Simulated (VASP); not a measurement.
# N2 in VASP: notebook

N2 is run at these levels: LDA; tasks: single point, relaxation of the atoms.

Program: VASP 6.6.1. These are calculated values, not measurements. Logs are shortened: lines on timing, memory, paths and dates and some standing lists are left out, and cuts for length are marked.

## Step 1: The cell of the first run

The cell holds a molecule in a box, 2 atoms: a = 12.000 Å, b = 12.200 Å, c = 12.400 Å, α = 90.00°, β = 90.00°, γ = 90.00°.

## Step 2: Single point, LDA

Input file INCAR:

```
SYSTEM = N
ALGO = Normal ; EDIFF = 1E-6
ENCUT = 520 ; GGA_COMPAT = .False.
ISIF = 2 ; ISMEAR = 0
LASPH = .True. ; LCHARG = .False.
LREAL = .False. ; LWAVE = .False.
NBANDS = 12 ; NELM = 120
NELMDL = -8 ; PREC = Accurate
SIGMA = 0.01
```

Input file KPOINTS:

```
k-points
0
Gamma
  1 1 1
  0 0 0
```

Input file POSCAR:

```
N
1.0
   12.0000000000      0.0000000000      0.0000000000
    0.0000000000     12.2000000000      0.0000000000
    0.0000000000      0.0000000000     12.4000000000
N
2
Direct
    0.5000000000      0.5000000000      0.4559228485
    0.5000000000      0.5000000000      0.5440771515
```

Potentials or basis: VASP PAW LDA potentials, release 64 (N).

The run is started by

```bash
cat potpaw_LDA.64/N/POTCAR > POTCAR
mpirun -np 1 vasp_gam > vasp.out
```

OUTCAR:

```text
SYSTEM = N
   EDIFF = 1E-6
   ENCUT = 520
   ISIF = 2
   ISMEAR = 0
   LASPH = .True.
   LREAL = .False.
   NELM = 120
   NELMDL = -8
   PREC = Accurate

 ion  position               nearest neighbor table
   1  0.500  0.500  0.456-   2 1.09
   2  0.500  0.500  0.544-   1 1.09

  LATTYP: Found a simple orthorhombic cell.
 ALAT       =    12.0000000000
 B/A-ratio  =     1.0166666667
 C/A-ratio  =     1.0333333333

  Lattice vectors:

 A1 = (  12.0000000000,   0.0000000000,   0.0000000000)
 A2 = (   0.0000000000,  12.2000000000,   0.0000000000)
 A3 = (   0.0000000000,   0.0000000000,  12.4000000000)

Analysis of symmetry for initial positions (statically):
=====================================================================
 Subroutine PRICEL returns:
 Original cell was already a primitive cell.

 Routine SETGRP: Setting up the symmetry group for a
 simple orthorhombic supercell.

 Subroutine GETGRP returns: Found  8 space group operations
 (whereof  8 operations were pure point group operations)
 out of a pool of  8 trial point group operations.

The static configuration has the point symmetry D_2h.

Analysis of symmetry for dynamics (positions and initial velocities):
=====================================================================
 Subroutine PRICEL returns:
 Original cell was already a primitive cell.

 Routine SETGRP: Setting up the symmetry group for a
 simple orthorhombic supercell.

 Subroutine GETGRP returns: Found  8 space group operations
 (whereof  8 operations were pure point group operations)
 out of a pool of  8 trial point group operations.

The dynamic configuration has the point symmetry D_2h.

 Subroutine INISYM returns: Found  8 space group operations
 (whereof  8 operations are pure point group operations),
 and found     1 'primitive' translations

----------------------------------------------------------------------------------------

                                     Primitive cell

  volume of cell :    1815.3600

  direct lattice vectors                    reciprocal lattice vectors
    12.000000000  0.000000000  0.000000000     0.083333333  0.000000000  0.000000000
     0.000000000 12.200000000  0.000000000     0.000000000  0.081967213  0.000000000
     0.000000000  0.000000000 12.400000000     0.000000000  0.000000000  0.080645161

  length of vectors
    12.000000000 12.200000000 12.400000000     0.083333333  0.081967213  0.080645161

  position of ions in fractional coordinates (direct lattice)
     0.500000000  0.500000000  0.455922849
     0.500000000  0.500000000  0.544077151

  ion indices of the primitive-cell ions
   primitive index   ion index
                 1           1
                 2           2

----------------------------------------------------------------------------------------

 KPOINTS: k-points

Automatic generation of k-mesh.
 Grid dimensions read from file:
 generate k-points for:    1    1    1

 Generating k-lattice:

  Cartesian coordinates                     Fractional coordinates (reciprocal lattice)
     0.083333333  0.000000000  0.000000000     1.000000000  0.000000000  0.000000000
     0.000000000  0.081967213  0.000000000     0.000000000  1.000000000  0.000000000
     0.000000000  0.000000000  0.080645161     0.000000000  0.000000000  1.000000000

  Length of vectors
     0.083333333  0.081967213  0.080645161

  Shift w.r.t. Gamma in fractional coordinates (k-lattice)
     0.000000000  0.000000000  0.000000000

 Subroutine IBZKPT returns following result:
 ===========================================

 Found      1 irreducible k-points:

 Following reciprocal coordinates:
            Coordinates               Weight
  0.000000  0.000000  0.000000      1.000000
   k-points           NKPTS =      1   k-points in BZ     NKDIM =      1   number of bands    NBANDS=     12
   number of dos      NEDOS =    301   number of ions     NIONS =      2
   total plane-waves  NPLWV = 829440
   dimension x,y,z NGX =    90 NGY =   96 NGZ =   96
   dimension x,y,z NGXF=   180 NGYF=  192 NGZF=  192
   ions per type =               2
   NGX,Y,Z   is equivalent  to a cutoff of  12.47, 13.08, 12.87 a.u.
   NGXF,Y,Z  is equivalent  to a cutoff of  24.94, 26.16, 25.74 a.u.
 SYSTEM =  N
   PREC   = accura    normal or accurate (medium, high low for compatibility)
   ISTART =      0    job   : 0-new  1-cont  2-samecut
   ICHARG =      2    charge: 1-file 2-atom 10-const
   ISPIN  =      1    spin polarized calculation?
   LNONCOLLINEAR =      F non collinear calculations
   LSORBIT =      F    spin-orbit coupling
   LASPH  =      T    aspherical Exc in radial PAW
   ENCUT  =  520.0 eV  38.22 Ry    6.18 a.u.  22.31 22.68 23.06*2*pi/ulx,y,z
   NELM   =    120;   NELMIN=  2; NELMDL= -8     # of ELM steps
   EDIFF  = 0.1E-05   stopping-criterion for ELM
   LREAL  =      F    real-space projection
   EDIFFG = 0.1E-04   stopping-criterion for IOM
   NSW    =      0    number of steps for IOM
   IBRION =     -1    ionic relax: 0-MD 1-quasi-New 2-CG
   NFREE  =      0    steps in history (QN), initial steepest desc. (CG)
   ISIF   =      2    stress and relaxation
   ISYM   =      2    0-nonsym 1-usesym 2-fastsym
   POTIM  = 0.5000    time-step for ionic-motion
   TEBEG  =    0.0;   TEEND  =   0.0 temperature during run
   PSTRESS=    0.0 pullay stress
   NELECT =      10.0000    total number of electrons
   NUPDOWN=      -1.0000    fix difference up-down
   EMIN   =  10.00;   EMAX   =-10.00  energy-range for DOS
   EFERMI =   0.00;   METHOD = LEGACY
   ISMEAR =     0;   SIGMA  =   0.01  broadening in eV -4-tet -1-fermi 0-gaus
   EFERMI_NEDOS =   21; number of points for ismear=-14 and -15
   IALGO  =     38    algorithm
   IMIX   =      4    mixing-type and parameters
     AMIX     =   0.40;   BMIX     =  1.00
     AMIX_MAG =   1.60;   BMIX_MAG =  1.00
  volume/ion in A,a.u.               =     907.68      6125.33
  Fermi-wavevector in a.u.,A,eV,Ry     =   0.289126  0.546369  1.137364  0.083594
  Thomas-Fermi vector in A             =   1.146562
   LORBIT       =      0    0 simple, 1 ext, 2 COOP (PROOUT), +10 PAW based schemes
   GGA     = CA    functional components
   LHFCALC =     F    Hartree Fock is set to
   AEXX    =    0.0000 exact exchange contribution
   IVDW    =     0    specifies the selected vdW correction
   LEPSILON=     F    determine dielectric tensor
   LRPA    =     F    only Hartree local field effects (RPA)
 non-spin polarized calculation
 Gauss-broadening in eV      SIGMA  =   0.01
  energy-cutoff  :      520.00
  volume of cell :     1815.36
 maximum number of plane-waves:     24454
 NGX is ok and might be reduce to    90

 number of electron      10.0000003 magnetization

 Free energy of the ion-electron system (eV)
  ---------------------------------------------------
  ext. energy  EPLUGINS =         0.00000000
  ---------------------------------------------------
  free energy    TOTEN  =       -17.48240878 eV

  energy without entropy =      -17.48240878  energy(sigma->0) =      -17.48240878

 E-fermi : -10.2233     XC(G=0):  -0.3385

 val. band max:      -10.2941048377   @ k =   0.0000   0.0000   0.0000
 cond. band min:      -2.0853927361   @ k =   0.0000   0.0000   0.0000
 fundamental gap:      8.2087121016
 Fermi energy:       -10.2233110772

 k-point     1 :       0.0000    0.0000    0.0000
  band No.  band energies     occupation
      1     -28.4408      2.00000
      2     -13.2741      2.00000
      3     -11.8857      2.00000
      4     -11.8857      2.00000
      5     -10.2941      2.00000
      6      -2.0854      0.00000
      7      -2.0854      0.00000
      8      -0.1220      0.00000
      9       0.7781      0.00000
     10       0.8128      0.00000
     11       0.8409      0.00000
     12       0.9818      0.00000

------------------------ aborting loop because EDIFF is reached ----------------------------------------

  FORCE on cell =-STRESS in cart. coord.  units (eV):
  Direction    XX          YY          ZZ          XY          YZ          ZX
  --------------------------------------------------------------------------------------
  -------------------------------------------------------------------------------------
  Total       -0.0372431     -0.0366546      1.6703446     -0.0000000      0.0000000      0.0000000
  in kB       -0.0328695     -0.0323501      1.4741915     -0.0000000      0.0000000      0.0000000
  external PRESSURE =       0.4696573 kB  Pullay stress =       0.0000000 kB

 VOLUME and BASIS-vectors are now :
 -----------------------------------------------------------------------------
  energy-cutoff  :      520.00
  volume of cell :     1815.36
      direct lattice vectors                 reciprocal lattice vectors
    12.000000000  0.000000000  0.000000000     0.083333333  0.000000000  0.000000000
     0.000000000 12.200000000  0.000000000     0.000000000  0.081967213  0.000000000
     0.000000000  0.000000000 12.400000000     0.000000000  0.000000000  0.080645161

 POSITION                                       TOTAL-FORCE (eV/Angst)
 -----------------------------------------------------------------------------------
      6.00000      6.10000      5.65344         0.000000      0.000000     -1.556607
      6.00000      6.10000      6.74656         0.000000      0.000000      1.556607
 -----------------------------------------------------------------------------------
    total drift:                                0.000000     -0.000000      0.000000

  FREE ENERGIE OF THE ION-ELECTRON SYSTEM (eV)
  ---------------------------------------------------
  free  energy   TOTEN  =       -17.4824087830 eV

  energy  without entropy=      -17.4824087830  energy(sigma->0) =      -17.48240878
```

Wall time 47 s (1 thread of Intel Xeon (Emerald Rapids), shared host); peak memory 0.8 GiB.

Results:

```yaml
Free_energy: -17.4824 eV
Largest_force: 1.557 eV/Å
Gap_between_the_frontier_levels: 8.21 eV
```

Forces in eV/Å, atoms in the order of the input:
```
N    0.000  0.000 -1.557
N    0.000  0.000  1.557
```

Caveat: the standard files for N, O and F lose accuracy on very short bonds.

## Step 3: Relaxation of the atoms, LDA

Input file INCAR:

```
ALGO = Normal ; EDIFF = 1E-7
EDIFFG = -0.01 ; ENCUT = 520
GGA_COMPAT = False ; IBRION = 2
ISIF = 2 ; ISMEAR = 0
LASPH = True ; LCHARG = False
LREAL = False ; LWAVE = False
NELM = 120 ; NELMDL = -8
NELMIN = 4 ; NSW = 60
PREC = Accurate ; SIGMA = 0.01
```

Input file KPOINTS:

```
k-points
0
Gamma
  1 1 1
```

Input file POSCAR:

```
N
1.0
   12.0000000000      0.0000000000      0.0000000000
    0.0000000000     12.2000000000      0.0000000000
    0.0000000000      0.0000000000     12.4000000000
N
2
Direct
    0.5000000000      0.5000000000      0.4557258065
    0.5000000000      0.5000000000      0.5442741935
```

Potentials or basis: VASP PAW LDA potentials, release 64 (N).

The run is started by

```bash
cat potpaw_LDA.64/N/POTCAR > POTCAR
mpirun -np 1 vasp_gam > vasp.out
```

It took 2.4 min on 1 thread of Intel Xeon 8481C, shared host; peak memory 0.81 GiB.

Results (log left out):

| Property | Result |
| --- | --- |
| Free energy | -17.4899 eV |
| Energy gained by relaxing | 0.9 meV/atom |
| Ionic steps | 4 |
| Largest force after relaxing | 0.003 eV/Å |
| Gap between the frontier levels | 8.09 eV |

Forces in eV/Å, atoms in the order of the input:
```
N    0.000  0.000 -0.003
N    0.000  0.000  0.003
```

The path:
```
step  energy change (eV)  largest force (eV/Å)  pressure (GPa)
   1              0.0000                0.7644            0.02
   2              0.3033                8.1137           -0.28
   3             -0.0019                0.0123            0.00
   4             -0.0019                0.0030            0.00
```

Final structure:
```cif
data_structure
_symmetry_space_group_name_H-M 'P 1'
_symmetry_Int_Tables_number 1
_cell_length_a 12.0000
_cell_length_b 12.2000
_cell_length_c 12.4000
_cell_angle_alpha 90.000
_cell_angle_beta 90.000
_cell_angle_gamma 90.000
_cell_volume 1815.36
loop_
_atom_site_label
_atom_site_type_symbol
_atom_site_fract_x
_atom_site_fract_y
_atom_site_fract_z
_atom_site_occupancy
N1 N 0.50000 0.50000 0.45553 1
N2 N 0.50000 0.50000 0.54447 1
```

Levels at points of the mesh, in eV from the valence-band top:
```tsv
k point	band 3	band 4	band 5	band 6	band 7	band 8
(0.00, 0.00, 0.00)	-1.52	-1.52	0.00	8.09	8.09	10.17
```

Caveat: the standard files for N, O and F lose accuracy on very short bonds.
